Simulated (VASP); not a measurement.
# CaMgB5 (P4/mmm) in VASP: further runs, part 2 of 2

VASP 6.6.1. The steps go on from the part before.

## Step 3: Relaxation of cell and atoms, PBE

This run uses another cell than the first one, of 11.00 Å³/atom.

Input file INCAR:

```
PREC = Accurate ; ENCUT = 600
EDIFF = 1E-6 ; ISMEAR = 0
SIGMA = 0.1 ; LREAL = False
LASPH = True ; NELM = 80
ALGO = Normal ; ISIF = 3
LWAVE = False ; LCHARG = False
GGA = PE ; IBRION = 2
NSW = 90 ; EDIFFG = -0.04
```

Input file KPOINTS:

```
regular mesh
0
Gamma
  6 6 4
```

Input file POSCAR:

```
CaMgB5
1.0
    3.5050324600      0.0000000000      0.0000000000
    0.0000000000      3.5050324600      0.0000000000
    0.0000000000      0.0000000000      6.2657674100
Ca Mg B
1 1 5
Direct
    0.5000000000      0.5000000000      0.0000000000
    0.0000000000      0.0000000000      0.5000000000
    0.0000000000      0.5000000000      0.2957789900
    0.0000000000      0.5000000000      0.7042210100
    0.5000000000      0.0000000000      0.2957789900
    0.5000000000      0.0000000000      0.7042210100
    0.0000000000      0.0000000000      0.0000000000
```

Potentials or basis: VASP PAW PBE potentials, release 64 (Ca_sv, Mg, B).

Run with:

```bash
$ cat potpaw_PBE.64/Ca_sv/POTCAR potpaw_PBE.64/Mg/POTCAR potpaw_PBE.64/B/POTCAR > POTCAR
$ mpirun -np 1 vasp_std > vasp.out
```

OUTCAR:

```text
PREC = Accurate
   ENCUT = 600
   EDIFF = 1E-6
   ISMEAR = 0
   LREAL = False
   LASPH = True
   NELM = 80
   ISIF = 3
   GGA = PE
   IBRION = 2
   NSW = 90
   EDIFFG = -0.04

 ion  position               nearest neighbor table
   1  0.500  0.500  0.000-   7 2.48   7 2.48   7 2.48   7 2.48   3 2.55   5 2.55   6 2.55   4 2.55
                             3 2.55   4 2.55   5 2.55   6 2.55
   2  0.000  0.000  0.500-   3 2.17   4 2.17   5 2.17   6 2.17   3 2.17   4 2.17   5 2.17   6 2.17

   3  0.000  0.500  0.296-   2 2.17   2 2.17   1 2.55   1 2.55
   4  0.000  0.500  0.704-   2 2.17   2 2.17   1 2.55   1 2.55
   5  0.500  0.000  0.296-   2 2.17   2 2.17   1 2.55   1 2.55
   6  0.500  0.000  0.704-   2 2.17   2 2.17   1 2.55   1 2.55
   7  0.000  0.000  0.000-   1 2.48   1 2.48   1 2.48   1 2.48

  LATTYP: Found a simple tetragonal cell.
 ALAT       =     3.5050324600
 C/A-ratio  =     1.7876488967

  Lattice vectors:

 A1 = (   3.5050324600,   0.0000000000,   0.0000000000)
 A2 = (   0.0000000000,   3.5050324600,   0.0000000000)
 A3 = (   0.0000000000,   0.0000000000,   6.2657674100)

Analysis of symmetry for initial positions (statically):
=====================================================================
 Subroutine PRICEL returns:
 Original cell was already a primitive cell.

 Routine SETGRP: Setting up the symmetry group for a
 simple tetragonal supercell.

 Subroutine GETGRP returns: Found 16 space group operations
 (whereof 16 operations were pure point group operations)
 out of a pool of 16 trial point group operations.

The static configuration has the point symmetry D_4h.

Analysis of symmetry for dynamics (positions and initial velocities):
=====================================================================
 Subroutine PRICEL returns:
 Original cell was already a primitive cell.

 Routine SETGRP: Setting up the symmetry group for a
 simple tetragonal supercell.

 Subroutine GETGRP returns: Found 16 space group operations
 (whereof 16 operations were pure point group operations)
 out of a pool of 16 trial point group operations.

The dynamic configuration has the point symmetry D_4h.

 Subroutine INISYM returns: Found 16 space group operations
 (whereof 16 operations are pure point group operations),
 and found     1 'primitive' translations

----------------------------------------------------------------------------------------

                                     Primitive cell

  volume of cell :      76.9765

  direct lattice vectors                    reciprocal lattice vectors
     3.505032460  0.000000000  0.000000000     0.285304062  0.000000000  0.000000000
     0.000000000  3.505032460  0.000000000     0.000000000  0.285304062  0.000000000
     0.000000000  0.000000000  6.265767410     0.000000000  0.000000000  0.159597370

  length of vectors
     3.505032460  3.505032460  6.265767410     0.285304062  0.285304062  0.159597370

  position of ions in fractional coordinates (direct lattice)
     0.500000000  0.500000000  0.000000000
     0.000000000  0.000000000  0.500000000
     0.000000000  0.500000000  0.295778990
[... 79 lines left out ...]
   ICHARG =      2    charge: 1-file 2-atom 10-const
   ISPIN  =      1    spin polarized calculation?
   LNONCOLLINEAR =      F non collinear calculations
   LSORBIT =      F    spin-orbit coupling
   LASPH  =      T    aspherical Exc in radial PAW
   ENCUT  =  600.0 eV  44.10 Ry    6.64 a.u.   7.00  7.00 12.51*2*pi/ulx,y,z
   NELM   =     80;   NELMIN=  2; NELMDL= -5     # of ELM steps
   EDIFF  = 0.1E-05   stopping-criterion for ELM
   LREAL  =      F    real-space projection
   EDIFFG = -.4E-01   stopping-criterion for IOM
   NSW    =     90    number of steps for IOM
   IBRION =      2    ionic relax: 0-MD 1-quasi-New 2-CG
   NFREE  =      1    steps in history (QN), initial steepest desc. (CG)
   ISIF   =      3    stress and relaxation
   ISYM   =      2    0-nonsym 1-usesym 2-fastsym
   POTIM  = 0.5000    time-step for ionic-motion
   TEBEG  =    0.0;   TEEND  =   0.0 temperature during run
   PSTRESS=    0.0 pullay stress
   NELECT =      27.0000    total number of electrons
   NUPDOWN=      -1.0000    fix difference up-down
   EMIN   =  10.00;   EMAX   =-10.00  energy-range for DOS
   EFERMI =   0.00;   METHOD = LEGACY
   ISMEAR =     0;   SIGMA  =   0.10  broadening in eV -4-tet -1-fermi 0-gaus
   EFERMI_NEDOS =   21; number of points for ismear=-14 and -15
   IALGO  =     38    algorithm
   IMIX   =      4    mixing-type and parameters
     AMIX     =   0.40;   BMIX     =  1.00
     AMIX_MAG =   1.60;   BMIX_MAG =  1.00
  volume/ion in A,a.u.               =      11.00        74.21
  Fermi-wavevector in a.u.,A,eV,Ry     =   1.154543  2.181769 18.136139  1.332969
  Thomas-Fermi vector in A             =   2.291178
   LORBIT       =      0    0 simple, 1 ext, 2 COOP (PROOUT), +10 PAW based schemes
   GGA     = PE    functional components
   LHFCALC =     F    Hartree Fock is set to
   AEXX    =    0.0000 exact exchange contribution
   IVDW    =     0    specifies the selected vdW correction
   LEPSILON=     F    determine dielectric tensor
   LRPA    =     F    only Hartree local field effects (RPA)
 conjugate gradient relaxation of ions
 non-spin polarized calculation
 Gauss-broadening in eV      SIGMA  =   0.10
  energy-cutoff  :      600.00
  volume of cell :       76.98
 maximum number of plane-waves:      2596
   NGX = 15   NGY = 15   NGZ = 25

--------------------------------------- Ionic step        1  -------------------------------------------

 number of electron      26.9999996 magnetization

 Free energy of the ion-electron system (eV)
  ---------------------------------------------------
  ext. energy  EPLUGINS =         0.00000000
  ---------------------------------------------------
  free energy    TOTEN  =       -25.18560497 eV

  energy without entropy =      -25.17416645  energy(sigma->0) =      -25.17988571

------------------------ aborting loop because EDIFF is reached ----------------------------------------

  FORCE on cell =-STRESS in cart. coord.  units (eV):
  Direction    XX          YY          ZZ          XY          YZ          ZX
  --------------------------------------------------------------------------------------
  -------------------------------------------------------------------------------------
  Total        4.6725141      4.6725141      3.2795295      0.0000000      0.0000000     -0.0000000
  in kB       97.2529628     97.2529628     68.2596050      0.0000000      0.0000000     -0.0000000
  external PRESSURE =      87.5885102 kB  Pullay stress =       0.0000000 kB
[... 104 lines left out ...]
  FREE ENERGIE OF THE ION-ELECTRON SYSTEM (eV)
  ---------------------------------------------------
  free  energy   TOTEN  =       -25.4594866551 eV

  energy  without entropy=      -25.4485807607  energy(sigma->0) =      -25.45403371

[... ionic steps 4 to 13 ...]

--------------------------------------- Ionic step       14  -------------------------------------------

 number of electron      27.0000003 magnetization

------------------------ aborting loop because EDIFF is reached ----------------------------------------
[... 77 lines left out ...]
--------------------------------------- Ionic step       16  -------------------------------------------

 number of electron      27.0000003 magnetization

 Free energy of the ion-electron system (eV)
  ---------------------------------------------------
  ext. energy  EPLUGINS =         0.00000000
  ---------------------------------------------------
  free energy    TOTEN  =       -26.37949891 eV

  energy without entropy =      -26.36839321  energy(sigma->0) =      -26.37394606

 E-fermi :   4.1220     XC(G=0): -10.6214

 val. band max:        4.1137774038   @ k =   0.5000   0.1667   0.2500
 cond. band min:       4.1961682383   @ k =   0.3333   0.0000   0.5000
 fundamental gap:      0.0823908346
 Fermi energy:         4.1219664251

 k-point     1 :       0.0000    0.0000    0.0000
  band No.  band energies     occupation
      1     -33.5734      2.00000
      2     -15.1837      2.00000
      3     -14.7400      2.00000
      4     -14.7400      2.00000
      5      -6.6908      2.00000
      6      -4.8051      2.00000
[... 457 lines left out ...]
      4     -14.6455      2.00000
      5      -3.8162      2.00000
      6      -3.6249      2.00000
[... 9 lines left out ...]
     16       6.7740      0.00000
     17       7.6235      0.00000

 [... further k-points ...]

------------------------ aborting loop because EDIFF is reached ----------------------------------------

  FORCE on cell =-STRESS in cart. coord.  units (eV):
  Direction    XX          YY          ZZ          XY          YZ          ZX
  --------------------------------------------------------------------------------------
  -------------------------------------------------------------------------------------
  Total        0.1693464      0.1693464     -0.0563210      0.0000000     -0.0000000      0.0000000
  in kB        3.3129051      3.3129051     -1.1018018      0.0000000     -0.0000000      0.0000000
  external PRESSURE =       1.8413361 kB  Pullay stress =       0.0000000 kB
[... 22 lines left out ...]
  FREE ENERGIE OF THE ION-ELECTRON SYSTEM (eV)
  ---------------------------------------------------
  free  energy   TOTEN  =       -26.3794989123 eV

  energy  without entropy=      -26.3683932077  energy(sigma->0) =      -26.37394606

 reached required accuracy - stopping structural energy minimisation
```

Wall time 13 min (1 thread of Intel Xeon 8481C, shared host); peak memory 0.23 GiB.

What came out:

```yaml
Free_energy: -26.3795 eV
Relaxed_volume: 11.70 Å³/atom
Relaxed_cell: a = 3.354 Å, b = 3.354 Å, c = 7.279 Å, α = 90.00°, β = 90.00°, γ = 90.00°
Space_group_after_relaxing_to_0.1_Å: P4/mmm (No. 123)
Energy_gained_by_relaxing: 170.6 meV/atom
Ionic_steps: 16
Pressure_after_relaxing: 0.2 GPa
Largest_force_after_relaxing: 0.005 eV/Å
```

Forces on the atoms (eV/Å):
```
Ca   0.000  0.000  0.000
Mg   0.000  0.000  0.000
B    0.000  0.000 -0.005
B    0.000  0.000  0.005
B    0.000  0.000 -0.005
B    0.000  0.000  0.005
B    0.000  0.000  0.000
```

Step by step:
```tsv
step	energy change (eV)	largest force (eV/Å)	pressure (GPa)	volume (Å³)
1	0.0000	0.8222	8.76	76.98
2	-0.2696	0.5305	-0.53	83.87
3	-0.2739	0.4999	-1.50	84.88
4	-0.3431	0.4750	-1.31	84.41
5	-0.5553	0.4430	-0.67	82.99
6	-0.8256	0.2505	2.52	80.14
7	-0.8595	0.3292	2.54	80.19
8	-0.9114	0.6119	2.73	80.33
9	-0.9742	0.5239	1.83	80.91
10	-1.1017	0.3398	-0.44	82.64
11	-1.1218	0.1367	-3.72	85.97
12	-1.1500	0.2296	-2.33	84.48
13	-1.1696	0.2098	-1.27	83.45
14	-1.1812	0.1695	0.58	81.80
15	-1.1873	0.1198	0.46	81.83
16	-1.1939	0.0055	0.18	81.90
```

Final structure:
```
Ca Mg B
1.0
     3.35434    0.00000    0.00000
     0.00000    3.35434    0.00000
     0.00000    0.00000    7.27887
Ca Mg B
1 1 5
Direct
  0.50000 0.50000 0.00000
  0.00000 0.00000 0.50000
  0.00000 0.50000 0.24542
  0.00000 0.50000 0.75458
  0.50000 0.00000 0.24542
  0.50000 0.00000 0.75458
  0.00000 0.00000 0.00000
```

Caveat: the highest band is partly filled, so the run has too few bands; a cell axis changed by over 15 % at a fixed basis, so the end point is rough.
